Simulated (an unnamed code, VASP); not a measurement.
# FePt: VASP beside the unnamed code

```xyz
2
Lattice="3.0593 0.0000 0.0000 0.0000 3.0593 0.0000 0.0000 0.0000 3.0593" Properties=species:S:1:pos:R:3 pbc="T T T"
Fe    0.0000    0.0000    0.0000
Pt    1.5296    1.5296    1.5296
```

Alike in both runs: functional PBE; k mesh 14 × 14 × 14; occupations gaussian, width 0.1 eV; collinear spin.

The unnamed code relaxed the structure, and its values are those at the end. VASP's run is a single point on that final structure, the one shown.

|  | VASP | unnamed code |
| --- | --- | --- |
| version | VASP 6.6.1 | unnamed code |
| potentials or method | VASP PAW PBE potentials, release 64 (Fe, Pt) | scalar-relativistic, plane waves, PAW |
| plane-wave cutoff (eV) | 520 | 420 |
| valence electrons in the cell | 18 | 34 |

VASP gave:

```
gap on the k mesh at the Fermi level (eV)                     : none
pressure (GPa)                                                : -0.5
net moment per atom (μB)                                      : 1.73
size of the moment on the site where the two differ most (μB) : 0.35
```

Q: Which values does the unnamed code return?

A: gap on the k mesh at the Fermi level (eV): none; pressure (GPa): 0.0; net moment per atom (μB): 1.73; size of the moment on the site where the two differ most (μB): 0.39.

Site moments also hang on the region over which each program counts them. A gap of «none» marks a metal or a gap that the smearing closes. VASP's potentials hold 18 valence electrons a cell and the unnamed code's 34, so a difference there can come from the potentials and not from the codes.

Neither program's run includes spin-orbit coupling.

Run times:

- unnamed code: 12 s of wall time on 1 thread of an Intel Xeon 6975P-C (Granite Rapids), started by `dft run input.yaml --threads 1 --pin off --max-ram 2560MiB --backend cpu --events-out ev --progress --plain --runs-dir out`.

Each time is that of a single run on a shared host, so it is rough. The unnamed code's time covers its whole relaxation, of 2 steps. The unnamed code was a development build. These times show the scale of the cost.
